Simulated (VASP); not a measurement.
# ZnSe (F-43m) in VASP: further runs

The runs below take ZnSe through single point, with PBE.

All numbers are computed with VASP 6.6.1; they aren't measurements. Logs are shortened: lines on timing, memory, paths and dates and some standing lists are left out, and cuts for length are marked.

## (1) The cell of the first run

It takes space group F-43m (No. 216, cubic). The conventional cell has a = 5.732 Å, b = 5.732 Å, c = 5.732 Å, α = 90.00°, β = 90.00°, γ = 90.00°. Within 3.3 Å of Zn (site symmetry -43m) lie 4 Se at 2.48 Å. Se (site symmetry -43m) has 4 Zn at 2.48 Å within 3.3 Å.

## (2) Single point, PBE

Contents of INCAR:

```
PREC     = Accurate       # precision mode
ENCUT    = 500            # plane-wave cutoff, eV
EDIFF    = 1E-6           # SCF threshold, eV
ISMEAR   = 0              # smearing method
SIGMA    = 0.01           # smearing width, eV
LREAL    = False          # projectors in reciprocal space
LASPH    = True           # aspherical terms in the spheres
NELM     = 120            # most SCF steps
ALGO     = Normal         # electronic algorithm
ISIF     = 2              # what is computed and relaxed
LWAVE    = False          # write WAVECAR
LCHARG   = True           # write CHGCAR
GGA      = PE             # functional
LELF     = True           # ELF
LVHAR    = True         
NBANDS   = 16             # bands
GGA_COMPAT= False
```

Contents of KPOINTS:

```
Automatic mesh
0
Gamma
  8 8 8
```

Contents of POSCAR:

```
ZnSe
1.0
    0.0000000000      2.8658805341      2.8658805341
    2.8658805341      0.0000000000      2.8658805341
    2.8658805341      2.8658805341      0.0000000000
Zn Se
1 1
Direct
    0.0000000000      0.0000000000      0.0000000000
    0.2500000000      0.2500000000      0.2500000000
```

Potentials or basis: VASP PAW PBE potentials, release 64 (Zn, Se).

The run is started by

```sh
$ cat potpaw_PBE.64/Zn/POTCAR potpaw_PBE.64/Se/POTCAR > POTCAR
$ mpirun -np 1 vasp_std > vasp.out
```

OUTCAR:

```text
PREC = Accurate
   ENCUT = 500
   EDIFF = 1E-6
   ISMEAR = 0
   LREAL = False
   LASPH = True
   NELM = 120
   ISIF = 2
   GGA = PE

 ion  position               nearest neighbor table
   1  0.000  0.000  0.000-   2 2.48   2 2.48   2 2.48   2 2.48
   2  0.250  0.250  0.250-   1 2.48   1 2.48   1 2.48   1 2.48

  LATTYP: Found a face centered cubic cell.
 ALAT       =     5.7317610682

  Lattice vectors:

 A1 = (   0.0000000000,   2.8658805341,   2.8658805341)
 A2 = (   2.8658805341,   0.0000000000,   2.8658805341)
 A3 = (   2.8658805341,   2.8658805341,   0.0000000000)

Analysis of symmetry for initial positions (statically):
=====================================================================
 Subroutine PRICEL returns:
 Original cell was already a primitive cell.

 Routine SETGRP: Setting up the symmetry group for a
 face centered cubic supercell.

 Subroutine GETGRP returns: Found 24 space group operations
 (whereof 24 operations were pure point group operations)
 out of a pool of 48 trial point group operations.

The static configuration has the point symmetry T_d .

Analysis of symmetry for dynamics (positions and initial velocities):
=====================================================================
 Subroutine PRICEL returns:
 Original cell was already a primitive cell.

 Routine SETGRP: Setting up the symmetry group for a
 face centered cubic supercell.

 Subroutine GETGRP returns: Found 24 space group operations
 (whereof 24 operations were pure point group operations)
 out of a pool of 48 trial point group operations.

The dynamic configuration has the point symmetry T_d .

 Subroutine INISYM returns: Found 24 space group operations
 (whereof 24 operations are pure point group operations),
 and found     1 'primitive' translations

----------------------------------------------------------------------------------------

                                     Primitive cell

  volume of cell :      47.0765

  direct lattice vectors                    reciprocal lattice vectors
     0.000000000  2.865880534  2.865880534    -0.174466449  0.174466449  0.174466449
     2.865880534  0.000000000  2.865880534     0.174466449 -0.174466449  0.174466449
     2.865880534  2.865880534  0.000000000     0.174466449  0.174466449 -0.174466449

  length of vectors
     4.052967119  4.052967119  4.052967119     0.302184754  0.302184754  0.302184754

  position of ions in fractional coordinates (direct lattice)
     0.000000000  0.000000000  0.000000000
     0.250000000  0.250000000  0.250000000

  ion indices of the primitive-cell ions
   primitive index   ion index
                 1           1
                 2           2

----------------------------------------------------------------------------------------

 KPOINTS: Automatic mesh

Automatic generation of k-mesh.
 Grid dimensions read from file:
 generate k-points for:    8    8    8

 Generating k-lattice:

  Cartesian coordinates                     Fractional coordinates (reciprocal lattice)
    -0.021808306  0.021808306  0.021808306     0.125000000  0.000000000  0.000000000
     0.021808306 -0.021808306  0.021808306     0.000000000  0.125000000  0.000000000
     0.021808306  0.021808306 -0.021808306     0.000000000  0.000000000  0.125000000

  Length of vectors
     0.037773094  0.037773094  0.037773094

  Shift w.r.t. Gamma in fractional coordinates (k-lattice)
     0.000000000  0.000000000  0.000000000

 Subroutine IBZKPT returns following result:
 ===========================================

 Found     29 irreducible k-points:

 Following reciprocal coordinates:
            Coordinates               Weight
  0.000000  0.000000  0.000000      1.000000
  0.125000  0.000000  0.000000      8.000000
  0.250000  0.000000  0.000000      8.000000
  0.375000  0.000000  0.000000      8.000000
  0.500000  0.000000  0.000000      4.000000
  0.125000  0.125000  0.000000      6.000000
[... 16 lines left out ...]
  0.500000  0.250000  0.125000     48.000000
 -0.375000  0.250000  0.125000     24.000000
 [... further k-points ...]
   k-points           NKPTS =     29   k-points in BZ     NKDIM =     29   number of bands    NBANDS=     16
   number of dos      NEDOS =    301   number of ions     NIONS =      2
   total plane-waves  NPLWV =  27000
   dimension x,y,z NGX =    30 NGY =   30 NGZ =   30
   dimension x,y,z NGXF=    60 NGYF=   60 NGZF=   60
   ions per type =               1   1
   NGX,Y,Z   is equivalent  to a cutoff of  12.31, 12.31, 12.31 a.u.
   NGXF,Y,Z  is equivalent  to a cutoff of  24.61, 24.61, 24.61 a.u.
 SYSTEM =  unknown system
   PREC   = accura    normal or accurate (medium, high low for compatibility)
   ISTART =      0    job   : 0-new  1-cont  2-samecut
   ICHARG =      2    charge: 1-file 2-atom 10-const
   ISPIN  =      1    spin polarized calculation?
   LNONCOLLINEAR =      F non collinear calculations
   LSORBIT =      F    spin-orbit coupling
   LASPH  =      T    aspherical Exc in radial PAW
   ENCUT  =  500.0 eV  36.75 Ry    6.06 a.u.   7.39  7.39  7.39*2*pi/ulx,y,z
   NELM   =    120;   NELMIN=  2; NELMDL= -5     # of ELM steps
   EDIFF  = 0.1E-05   stopping-criterion for ELM
   LREAL  =      F    real-space projection
   EDIFFG = 0.1E-04   stopping-criterion for IOM
   NSW    =      0    number of steps for IOM
   IBRION =     -1    ionic relax: 0-MD 1-quasi-New 2-CG
   NFREE  =      0    steps in history (QN), initial steepest desc. (CG)
   ISIF   =      2    stress and relaxation
   ISYM   =      2    0-nonsym 1-usesym 2-fastsym
   POTIM  = 0.5000    time-step for ionic-motion
   TEBEG  =    0.0;   TEEND  =   0.0 temperature during run
   PSTRESS=    0.0 pullay stress
   NELECT =      18.0000    total number of electrons
   NUPDOWN=      -1.0000    fix difference up-down
   EMIN   =  10.00;   EMAX   =-10.00  energy-range for DOS
   EFERMI =   0.00;   METHOD = LEGACY
   ISMEAR =     0;   SIGMA  =   0.01  broadening in eV -4-tet -1-fermi 0-gaus
   EFERMI_NEDOS =   21; number of points for ismear=-14 and -15
   IALGO  =     38    algorithm
   IMIX   =      4    mixing-type and parameters
     AMIX     =   0.40;   BMIX     =  1.00
     AMIX_MAG =   1.60;   BMIX_MAG =  1.00
  volume/ion in A,a.u.               =      23.54       158.84
  Fermi-wavevector in a.u.,A,eV,Ry     =   1.188222  2.245414 19.209678  1.411871
  Thomas-Fermi vector in A             =   2.324356
   LORBIT       =      0    0 simple, 1 ext, 2 COOP (PROOUT), +10 PAW based schemes
   GGA     = PE    functional components
   LHFCALC =     F    Hartree Fock is set to
   AEXX    =    0.0000 exact exchange contribution
   IVDW    =     0    specifies the selected vdW correction
   LEPSILON=     F    determine dielectric tensor
   LRPA    =     F    only Hartree local field effects (RPA)
 non-spin polarized calculation
 Gauss-broadening in eV      SIGMA  =   0.01
  energy-cutoff  :      500.00
  volume of cell :       47.08
 maximum number of plane-waves:      1243
 NGX is ok and might be reduce to    30

 number of electron      18.0000017 magnetization

 Free energy of the ion-electron system (eV)
  ---------------------------------------------------
  ext. energy  EPLUGINS =         0.00000000
  ---------------------------------------------------
  free energy    TOTEN  =        -6.03229491 eV

  energy without entropy =       -6.03229491  energy(sigma->0) =       -6.03229491

 E-fermi :   1.4157     XC(G=0):  -9.1683

 val. band max:        1.3294143468   @ k =   0.0000   0.0000   0.0000
 cond. band min:       2.4851276692   @ k =   0.0000   0.0000   0.0000
 fundamental gap:      1.1557133224
 Fermi energy:         1.4156631223

 k-point     1 :       0.0000    0.0000    0.0000
  band No.  band energies     occupation
      1     -11.7188      2.00000
      2      -5.0995      2.00000
      3      -5.0995      2.00000
      4      -5.0995      2.00000
      5      -4.7597      2.00000
      6      -4.7597      2.00000
[... 8 lines left out ...]
     15      12.7189      0.00000
     16      12.7189      0.00000

 k-point     2 :       0.1250    0.0000    0.0000
  band No.  band energies     occupation
      1     -11.6246      2.00000
      2      -5.0907      2.00000
      3      -5.0849      2.00000
      4      -5.0849      2.00000
      5      -4.7609      2.00000
      6      -4.7609      2.00000
[... 8 lines left out ...]
     15      11.9647      0.00000
     16      11.9865      0.00000

 k-point     3 :       0.2500    0.0000    0.0000
  band No.  band energies     occupation
      1     -11.3809      2.00000
      2      -5.0527      2.00000
      3      -5.0527      2.00000
      4      -5.0325      2.00000
      5      -4.7595      2.00000
      6      -4.7595      2.00000
[... 8 lines left out ...]
     15      11.7288      0.00000
     16      11.9871      0.00000

 k-point     4 :       0.3750    0.0000    0.0000
  band No.  band energies     occupation
      1     -11.1091      2.00000
      2      -5.0267      2.00000
      3      -5.0267      2.00000
      4      -4.8458      2.00000
      5      -4.7498      2.00000
      6      -4.7498      2.00000
[... 8 lines left out ...]
     15      12.7973      0.00000
     16      12.7973      0.00000
[... 324 lines left out ...]
 k-point    22 :       0.3750    0.2500    0.1250
  band No.  band energies     occupation
      1     -11.1909      2.00000
      2      -5.0520      2.00000
      3      -5.0043      2.00000
      4      -4.9751      2.00000
      5      -4.7719      2.00000
      6      -4.7369      2.00000
[... 8 lines left out ...]
     15      13.4765      0.00000
     16      14.5918      0.00000

 k-point    23 :       0.5000    0.2500    0.1250
  band No.  band energies     occupation
      1     -10.9644      2.00000
      2      -5.0082      2.00000
      3      -4.9817      2.00000
      4      -4.8529      2.00000
      5      -4.7478      2.00000
      6      -4.6961      2.00000
[... 8 lines left out ...]
     15      13.7689      0.00000
     16      14.8889      0.00000

 k-point    24 :      -0.3750    0.2500    0.1250
  band No.  band energies     occupation
      1     -10.8642      2.00000
      2      -5.0012      2.00000
      3      -4.9690      2.00000
      4      -4.7867      2.00000
      5      -4.7527      2.00000
      6      -4.5659      2.00000
[... 8 lines left out ...]
     15      13.9529      0.00000
     16      14.7440      0.00000

 [... further k-points ...]
[... 5 lines left out ...]
  --------------------------------------------------------------------------------------
  -------------------------------------------------------------------------------------
  Total        0.0697609      0.0697609      0.0697609      0.0000000     -0.0000000     -0.0000000
  in kB        2.3742065      2.3742065      2.3742065      0.0000000     -0.0000000     -0.0000000
  external PRESSURE =       2.3742065 kB  Pullay stress =       0.0000000 kB

 VOLUME and BASIS-vectors are now :
 -----------------------------------------------------------------------------
  energy-cutoff  :      500.00
  volume of cell :       47.08
      direct lattice vectors                 reciprocal lattice vectors
     0.000000000  2.865880534  2.865880534    -0.174466449  0.174466449  0.174466449
     2.865880534  0.000000000  2.865880534     0.174466449 -0.174466449  0.174466449
     2.865880534  2.865880534  0.000000000     0.174466449  0.174466449 -0.174466449

 POSITION                                       TOTAL-FORCE (eV/Angst)
 -----------------------------------------------------------------------------------
      0.00000      0.00000      0.00000        -0.000000     -0.000000     -0.000000
      1.43294      1.43294      1.43294         0.000000      0.000000      0.000000
 -----------------------------------------------------------------------------------
    total drift:                               -0.000000     -0.000000     -0.000001

  FREE ENERGIE OF THE ION-ELECTRON SYSTEM (eV)
  ---------------------------------------------------
  free  energy   TOTEN  =        -6.0322949139 eV

  energy  without entropy=       -6.0322949139  energy(sigma->0) =       -6.03229491
```

It took 18 s on 1 thread of Intel Xeon (Emerald Rapids), shared host; peak memory 0.18 GiB.

What came out:

| Property | Result |
| --- | --- |
| Free energy | -6.0323 eV |
| Pressure | 0.2 GPa |
| Band gap on the k mesh | 1.16 eV |

Levels at points of the mesh, in eV from the valence-band top:
```
           k point  band 6  band 7  band 8  band 9  band 10  band 11  band 12  band 13
(0.00, 0.00, 0.00)   -6.09    0.00    0.00    0.00     1.16     5.81     5.81     5.81
(0.50, 0.00, 0.00)   -5.94   -5.02   -0.82   -0.82     2.48     6.38     6.38     8.48
(0.50, 0.50, 0.00)   -5.92   -4.61   -2.07   -2.07     3.06     3.46    10.50    11.02
```

## (3) Single point, PBE

Contents of INCAR:

```
PREC     = Accurate       # precision mode
ENCUT    = 520            # plane-wave cutoff, eV
EDIFF    = 1E-7           # SCF threshold, eV
ISMEAR   = 0              # smearing method
SIGMA    = 0.01           # smearing width, eV
LREAL    = Auto         
LASPH    = T              # aspherical terms in the spheres
NELM     = 60             # most SCF steps
ALGO     = Normal         # electronic algorithm
ISIF     = 2              # what is computed and relaxed
LWAVE    = F              # write WAVECAR
LCHARG   = F              # write CHGCAR
GGA      = PE             # functional
NBANDS   = 166            # bands
```

Contents of KPOINTS:

```
Automatic mesh
0
Gamma
  3 3 3
```

Contents of POSCAR:

```
ZnSe
1.0
   -5.7317610682      5.7317610682     -5.7317610682
    5.7317610682      5.7317610682      5.7317610682
    5.7317610682     -5.7317610682     -5.7317610682
Zn Se
16 16
Direct
    0.2500000000      0.2500000000      0.5000000000
    0.0000000000      0.5000000000      0.5000000000
    0.5000000000      0.2500000000      0.2500000000
    0.7500000000      0.7500000000      0.5000000000
    0.2500000000      0.5000000000      0.2500000000
    0.5000000000      0.0000000000      0.5000000000
    0.0000000000      0.7500000000      0.2500000000
    0.7500000000      0.2500000000      0.0000000000
    0.5000000000      0.5000000000      0.0000000000
    0.7500000000      0.0000000000      0.2500000000
    0.0000000000      0.2500000000      0.7500000000
    0.2500000000      0.7500000000      0.0000000000
    0.0000000000      0.0000000000      0.0000000000
    0.7500000000      0.5000000000      0.7500000000
    0.5000000000      0.7500000000      0.7500000000
    0.2500000000      0.0000000000      0.7500000000
    0.2500000000      0.2500000000      0.7500000000
    0.0000000000      0.5000000000      0.7500000000
    0.5000000000      0.2500000000      0.5000000000
    0.7500000000      0.7500000000      0.7500000000
    0.2500000000      0.5000000000      0.5000000000
    0.5000000000      0.0000000000      0.7500000000
    0.0000000000      0.7500000000      0.5000000000
    0.7500000000      0.2500000000      0.2500000000
    0.5000000000      0.5000000000      0.2500000000
    0.7500000000      0.0000000000      0.5000000000
    0.0000000000      0.2500000000      0.0000000000
    0.2500000000      0.7500000000      0.2500000000
    0.0000000000      0.0000000000      0.2500000000
    0.7500000000      0.5000000000      0.0000000000
    0.5000000000      0.7500000000      0.0000000000
    0.2500000000      0.0000000000      0.0000000000
```

Potentials or basis: VASP PAW PBE potentials, release 64 (Zn, Se).

The run is started by

```sh
$ cat potpaw_PBE.64/Zn/POTCAR potpaw_PBE.64/Se/POTCAR > POTCAR
$ mpirun -np 1 vasp_std > vasp.out
```

It took 25 min on 1 thread of Intel Xeon 8481C, shared host; peak memory 1.1 GiB.

It converged, with:

| Item | Value |
| --- | --- |
| Free energy | -96.5260 eV |
| Pressure | 0.2 GPa |
| Band gap on the k mesh | 1.16 eV |

Levels at points of the mesh, in eV from the valence-band top:
```csv
k point,band 140,band 141,band 142,band 143,band 144,band 145,band 146,band 147,band 148,band 149
"(0.00, 0.00, 0.00)",-0.86,-0.86,0.00,0.00,0.00,1.16,3.06,3.06,3.06,3.46
```
